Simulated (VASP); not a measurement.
# Al2O5 (P6/mmm) in VASP: single point with PBE

Aim: the single point of Al2O5 with PBE.

Everything below comes from runs of VASP 6.6.1. Logs are shortened: lines on timing, memory, paths and dates and some standing lists are left out, and cuts for length are marked.

### Step 1. The cell of the first run

Symmetry: P6/mmm, No. 191, hexagonal system. The conventional cell has a = 5.847 Å, b = 5.847 Å, c = 4.427 Å, α = 90.00°, β = 90.00°, γ = 120.00°. Al (site symmetry -6m2) has 3 O at 1.69 Å within 2.2 Å. O (site symmetry 6mm) has 1 O at 1.23 Å within 1.6 Å. Within 2.2 Å of O (site symmetry mmm) lie 2 Al at 1.69 Å.

### Step 2. Single point, PBE

INCAR reads:

```
SYSTEM = Al2O5
PREC = Accurate
ENCUT = 600
EDIFF = 1E-6
ISMEAR = 0
SIGMA = 0.2
LREAL = .FALSE.
LASPH = .TRUE.
NELM = 120
ALGO = Normal
ISIF = 2
LWAVE = .FALSE.
LCHARG = .FALSE.
GGA = PE
NBANDS = 27
GGA_COMPAT = .FALSE.
```

KPOINTS reads:

```
Automatic mesh
0
G
  3 3 5
  0 0 0
```

POSCAR reads:

```
Al2O5
1.0
    5.8467525245      0.0000000000      0.0000000000
   -2.9233762622      5.0634362158      0.0000000000
    0.0000000000      0.0000000000      4.4270096895
Al O
2 5
Direct
    0.3333333333      0.6666666667      0.0000000000
    0.6666666667      0.3333333333      0.0000000000
    0.0000000000      0.0000000000      0.6385470974
    0.0000000000      0.0000000000      0.3614529026
    0.5000000000      0.5000000000      0.0000000000
    0.0000000000      0.5000000000      0.0000000000
    0.5000000000      0.0000000000      0.0000000000
```

Potentials or basis: VASP PAW PBE potentials, release 64 (Al, O).

The run is started by

```console
cat potpaw_PBE.64/Al/POTCAR potpaw_PBE.64/O/POTCAR > POTCAR
mpirun -np 1 vasp_std > vasp.out
```

OUTCAR:

```text
SYSTEM = Al2O5
   PREC = Accurate
   ENCUT = 600
   EDIFF = 1E-6
   ISMEAR = 0
   LREAL = .FALSE.
   LASPH = .TRUE.
   NELM = 120
   ISIF = 2
   GGA = PE

 ion  position               nearest neighbor table
   1  0.333  0.667  0.000-   7 1.69   6 1.69   5 1.69
   2  0.667  0.333  0.000-   7 1.69   6 1.69   5 1.69
   3  0.000  0.000  0.639-   4 1.23
   4  0.000  0.000  0.361-   3 1.23
   5  0.500  0.500  0.000-   1 1.69   2 1.69
   6  0.000  0.500  0.000-   1 1.69   2 1.69
   7  0.500  0.000  0.000-   1 1.69   2 1.69

  LATTYP: Found a hexagonal cell.
 ALAT       =     5.8467525245
 C/A-ratio  =     0.7571741186

  Lattice vectors:

 A1 = (   5.8467525245,   0.0000000000,   0.0000000000)
 A2 = (  -2.9233762622,   5.0634362158,   0.0000000000)
 A3 = (   0.0000000000,   0.0000000000,   4.4270096895)

Analysis of symmetry for initial positions (statically):
=====================================================================
 Subroutine PRICEL returns:
 Original cell was already a primitive cell.

 Routine SETGRP: Setting up the symmetry group for a
 hexagonal supercell.

 Subroutine GETGRP returns: Found 24 space group operations
 (whereof 24 operations were pure point group operations)
 out of a pool of 24 trial point group operations.

The static configuration has the point symmetry D_6h.

Analysis of symmetry for dynamics (positions and initial velocities):
=====================================================================
 Subroutine PRICEL returns:
 Original cell was already a primitive cell.

 Routine SETGRP: Setting up the symmetry group for a
 hexagonal supercell.

 Subroutine GETGRP returns: Found 24 space group operations
 (whereof 24 operations were pure point group operations)
 out of a pool of 24 trial point group operations.

The dynamic configuration has the point symmetry D_6h.

 Subroutine INISYM returns: Found 24 space group operations
 (whereof 24 operations are pure point group operations),
 and found     1 'primitive' translations

----------------------------------------------------------------------------------------

                                     Primitive cell

  volume of cell :     131.0601

  direct lattice vectors                    reciprocal lattice vectors
     5.846752525  0.000000000  0.000000000     0.171035117  0.098747171  0.000000000
    -2.923376262  5.063436216  0.000000000     0.000000000  0.197494341  0.000000000
     0.000000000  0.000000000  4.427009690     0.000000000  0.000000000  0.225886111

  length of vectors
     5.846752525  5.846752524  4.427009690     0.197494341  0.197494341  0.225886111

  position of ions in fractional coordinates (direct lattice)
     0.333333333  0.666666667  0.000000000
     0.666666667  0.333333333  0.000000000
     0.000000000  0.000000000  0.638547097
     0.000000000  0.000000000  0.361452903
     0.500000000  0.500000000  0.000000000
     0.000000000  0.500000000  0.000000000
     0.500000000  0.000000000  0.000000000

  ion indices of the primitive-cell ions
   primitive index   ion index
                 1           1
                 2           2
                 3           3
                 4           4
                 5           5
                 6           6
                 7           7

----------------------------------------------------------------------------------------

 KPOINTS: Automatic mesh

Automatic generation of k-mesh.
 Grid dimensions read from file:
 generate k-points for:    3    3    5

 Generating k-lattice:

  Cartesian coordinates                     Fractional coordinates (reciprocal lattice)
     0.057011706  0.032915724  0.000000000     0.333333333  0.000000000  0.000000000
     0.000000000  0.065831447  0.000000000     0.000000000  0.333333333  0.000000000
     0.000000000  0.000000000  0.045177222     0.000000000  0.000000000  0.200000000

  Length of vectors
     0.065831447  0.065831447  0.045177222

  Shift w.r.t. Gamma in fractional coordinates (k-lattice)
     0.000000000  0.000000000  0.000000000

 Subroutine IBZKPT returns following result:
 ===========================================

 Found      9 irreducible k-points:

 Following reciprocal coordinates:
            Coordinates               Weight
  0.000000  0.000000  0.000000      1.000000
  0.333333  0.000000  0.000000      6.000000
  0.333333  0.333333  0.000000      2.000000
  0.000000  0.000000  0.200000      2.000000
  0.333333  0.000000  0.200000     12.000000
  0.333333  0.333333  0.200000      4.000000
  0.000000  0.000000  0.400000      2.000000
  0.333333  0.000000  0.400000     12.000000
  0.333333  0.333333  0.400000      4.000000
   k-points           NKPTS =      9   k-points in BZ     NKDIM =      9   number of bands    NBANDS=     27
   number of dos      NEDOS =    301   number of ions     NIONS =      7
   total plane-waves  NPLWV =  82944
   dimension x,y,z NGX =    48 NGY =   48 NGZ =   36
   dimension x,y,z NGXF=    96 NGYF=   96 NGZF=   72
   ions per type =               2   5
   NGX,Y,Z   is equivalent  to a cutoff of  13.65, 13.65, 13.52 a.u.
   NGXF,Y,Z  is equivalent  to a cutoff of  27.30, 27.30, 27.04 a.u.
 SYSTEM =  Al2O5
   PREC   = accura    normal or accurate (medium, high low for compatibility)
   ISTART =      0    job   : 0-new  1-cont  2-samecut
   ICHARG =      2    charge: 1-file 2-atom 10-const
   ISPIN  =      1    spin polarized calculation?
   LNONCOLLINEAR =      F non collinear calculations
   LSORBIT =      F    spin-orbit coupling
   LASPH  =      T    aspherical Exc in radial PAW
   ENCUT  =  600.0 eV  44.10 Ry    6.64 a.u.  11.68 11.68  8.84*2*pi/ulx,y,z
   NELM   =    120;   NELMIN=  2; NELMDL= -5     # of ELM steps
   EDIFF  = 0.1E-05   stopping-criterion for ELM
   LREAL  =      F    real-space projection
   EDIFFG = 0.1E-04   stopping-criterion for IOM
   NSW    =      0    number of steps for IOM
   IBRION =     -1    ionic relax: 0-MD 1-quasi-New 2-CG
   NFREE  =      0    steps in history (QN), initial steepest desc. (CG)
   ISIF   =      2    stress and relaxation
   ISYM   =      2    0-nonsym 1-usesym 2-fastsym
   POTIM  = 0.5000    time-step for ionic-motion
   TEBEG  =    0.0;   TEEND  =   0.0 temperature during run
   PSTRESS=    0.0 pullay stress
   NELECT =      36.0000    total number of electrons
   NUPDOWN=      -1.0000    fix difference up-down
   EMIN   =  10.00;   EMAX   =-10.00  energy-range for DOS
   EFERMI =   0.00;   METHOD = LEGACY
   ISMEAR =     0;   SIGMA  =   0.20  broadening in eV -4-tet -1-fermi 0-gaus
   EFERMI_NEDOS =   21; number of points for ismear=-14 and -15
   IALGO  =     38    algorithm
   IMIX   =      4    mixing-type and parameters
     AMIX     =   0.40;   BMIX     =  1.00
     AMIX_MAG =   1.60;   BMIX_MAG =  1.00
  volume/ion in A,a.u.               =      18.72       126.35
  Fermi-wavevector in a.u.,A,eV,Ry     =   1.064189  2.011026 15.408578  1.132499
  Thomas-Fermi vector in A             =   2.199699
   LORBIT       =      0    0 simple, 1 ext, 2 COOP (PROOUT), +10 PAW based schemes
   GGA     = PE    functional components
   LHFCALC =     F    Hartree Fock is set to
   AEXX    =    0.0000 exact exchange contribution
   IVDW    =     0    specifies the selected vdW correction
   LEPSILON=     F    determine dielectric tensor
   LRPA    =     F    only Hartree local field effects (RPA)
 non-spin polarized calculation
 Gauss-broadening in eV      SIGMA  =   0.20
  energy-cutoff  :      600.00
  volume of cell :      131.06
 maximum number of plane-waves:      4386
 NGX is ok and might be reduce to    48

 number of electron      35.9999977 magnetization

 Free energy of the ion-electron system (eV)
  ---------------------------------------------------
  ext. energy  EPLUGINS =         0.00000000
  ---------------------------------------------------
  free energy    TOTEN  =       -43.41418105 eV

  energy without entropy =      -43.19911781  energy(sigma->0) =      -43.30664943

 E-fermi :  -0.1274     XC(G=0):  -7.3264

 val. band max:       -0.1320422636   @ k =   0.0000   0.0000   0.0000
 cond. band min:      -0.1188724387   @ k =   0.3333   0.3333   0.2000
 fundamental gap:      0.0131698249
 Fermi energy:        -0.1274282454

 k-point     1 :       0.0000    0.0000    0.0000
  band No.  band energies     occupation
      1     -26.4247      2.00000
      2     -18.1733      2.00000
      3     -17.4181      2.00000
      4     -17.4181      2.00000
      5     -13.9724      2.00000
      6      -7.4401      2.00000
[... 19 lines left out ...]
     26       9.2482      0.00000
     27       9.4351      0.00000

 k-point     2 :       0.3333    0.0000    0.0000
  band No.  band energies     occupation
      1     -26.4246      2.00000
      2     -18.0285      2.00000
      3     -17.5952      2.00000
      4     -17.4202      2.00000
      5     -13.9718      2.00000
      6      -7.4665      2.00000
[... 19 lines left out ...]
     26       9.3160      0.00000
     27      10.2027      0.00000

 k-point     3 :       0.3333    0.3333    0.0000
  band No.  band energies     occupation
      1     -26.4246      2.00000
      2     -17.8194      2.00000
      3     -17.8194      2.00000
      4     -17.4221      2.00000
      5     -13.9715      2.00000
      6      -7.4783      2.00000
[... 19 lines left out ...]
     26       9.3945      0.00000
     27      10.5952      0.00000

 k-point     4 :       0.0000    0.0000    0.2000
  band No.  band energies     occupation
      1     -26.4224      2.00000
      2     -18.1701      2.00000
      3     -17.4158      2.00000
      4     -17.4158      2.00000
      5     -14.0223      2.00000
      6      -7.3103      2.00000
[... 19 lines left out ...]
     26       8.5404      0.00000
     27       9.6901      0.00000

 k-point     5 :       0.3333    0.0000    0.2000
  band No.  band energies     occupation
      1     -26.4223      2.00000
      2     -18.0248      2.00000
      3     -17.5924      2.00000
      4     -17.4178      2.00000
      5     -14.0242      2.00000
      6      -7.3256      2.00000
[... 19 lines left out ...]
     26       8.9118      0.00000
     27       9.5655      0.00000

 k-point     6 :       0.3333    0.3333    0.2000
  band No.  band energies     occupation
      1     -26.4222      2.00000
      2     -17.8157      2.00000
      3     -17.8157      2.00000
      4     -17.4203      2.00000
      5     -14.0251      2.00000
      6      -7.3323      2.00000
[... 19 lines left out ...]
     26       9.5447      0.00000
     27       9.5447      0.00000

 k-point     7 :       0.0000    0.0000    0.4000
  band No.  band energies     occupation
      1     -26.4187      2.00000
      2     -18.1651      2.00000
      3     -17.4121      2.00000
      4     -17.4121      2.00000
      5     -14.1003      2.00000
      6      -7.0994      2.00000
[... 19 lines left out ...]
     26       8.8771      0.00000
     27       9.2905      0.00000

 k-point     8 :       0.3333    0.0000    0.4000
  band No.  band energies     occupation
      1     -26.4186      2.00000
      2     -18.0189      2.00000
      3     -17.5881      2.00000
      4     -17.4140      2.00000
      5     -14.1060      2.00000
      6      -7.0945      2.00000
[... 19 lines left out ...]
     26       8.8002      0.00000
     27      10.0319      0.00000

 k-point     9 :       0.3333    0.3333    0.4000
  band No.  band energies     occupation
      1     -26.4186      2.00000
      2     -17.8098      2.00000
      3     -17.8098      2.00000
      4     -17.4173      2.00000
      5     -14.1088      2.00000
      6      -7.0918      2.00000
[... 19 lines left out ...]
     26       9.5217      0.00000
     27       9.5217      0.00000

------------------------ aborting loop because EDIFF is reached ----------------------------------------

  FORCE on cell =-STRESS in cart. coord.  units (eV):
  Direction    XX          YY          ZZ          XY          YZ          ZX
  --------------------------------------------------------------------------------------
  -------------------------------------------------------------------------------------
  Total       -0.1232171     -0.1232171      1.6661791     -0.0000000      0.0000000      0.0000000
  in kB       -1.5062984     -1.5062984     20.3686263     -0.0000000      0.0000000      0.0000000
  external PRESSURE =       5.7853432 kB  Pullay stress =       0.0000000 kB

 VOLUME and BASIS-vectors are now :
 -----------------------------------------------------------------------------
  energy-cutoff  :      600.00
  volume of cell :      131.06
      direct lattice vectors                 reciprocal lattice vectors
     5.846752525  0.000000000  0.000000000     0.171035117  0.098747171  0.000000000
    -2.923376262  5.063436216  0.000000000     0.000000000  0.197494341  0.000000000
     0.000000000  0.000000000  4.427009690     0.000000000  0.000000000  0.225886111

 POSITION                                       TOTAL-FORCE (eV/Angst)
 -----------------------------------------------------------------------------------
     -0.00000      3.37562      0.00000        -0.000000      0.000000      0.000000
      2.92338      1.68781      0.00000         0.000000     -0.000000      0.000000
      0.00000      0.00000      2.82685         0.000000      0.000000      0.991105
      0.00000      0.00000      1.60016         0.000000     -0.000000     -0.991105
      1.46169      2.53172      0.00000         0.000000      0.000000      0.000000
     -1.46169      2.53172      0.00000         0.000000      0.000000      0.000000
      2.92338      0.00000      0.00000         0.000000      0.000000      0.000000
 -----------------------------------------------------------------------------------
    total drift:                               -0.000000      0.000000      0.000000

  FREE ENERGIE OF THE ION-ELECTRON SYSTEM (eV)
  ---------------------------------------------------
  free  energy   TOTEN  =       -43.4141810507 eV

  energy  without entropy=      -43.1991178093  energy(sigma->0) =      -43.30664943
```

Wall time 33 s (1 thread of Intel Xeon 8481C, shared host); peak memory 0.27 GiB.

What came out:

| Item | Value |
| --- | --- |
| Free energy | -43.4142 eV |
| Pressure | 0.6 GPa |
| Largest force | 0.991 eV/Å |
| Band gap on the k mesh | zero (bands 18 and 19 overlap by 0.11 eV) |

Forces on the atoms (eV/Å):
```
Al   0.000  0.000  0.000
Al   0.000  0.000  0.000
O    0.000  0.000  0.991
O    0.000  0.000 -0.991
O    0.000  0.000  0.000
O    0.000  0.000  0.000
O    0.000  0.000  0.000
```

Stress tensor (GPa, compression positive):
```
-0.15  0.00  0.00
 0.00 -0.15  0.00
 0.00  0.00  2.04
```

Levels at points of the mesh, in eV from the Fermi level:
```tsv
k point	band 14	band 15	band 16	band 17	band 18	band 19	band 20	band 21
(0.00, 0.00, 0.00)	-2.28	-1.99	-1.99	-0.88	0.00	0.00	2.01	6.10
```

Caveat: the k points lie up to 0.41 Å⁻¹ apart; the standard files for N, O and F lose accuracy on very short bonds.
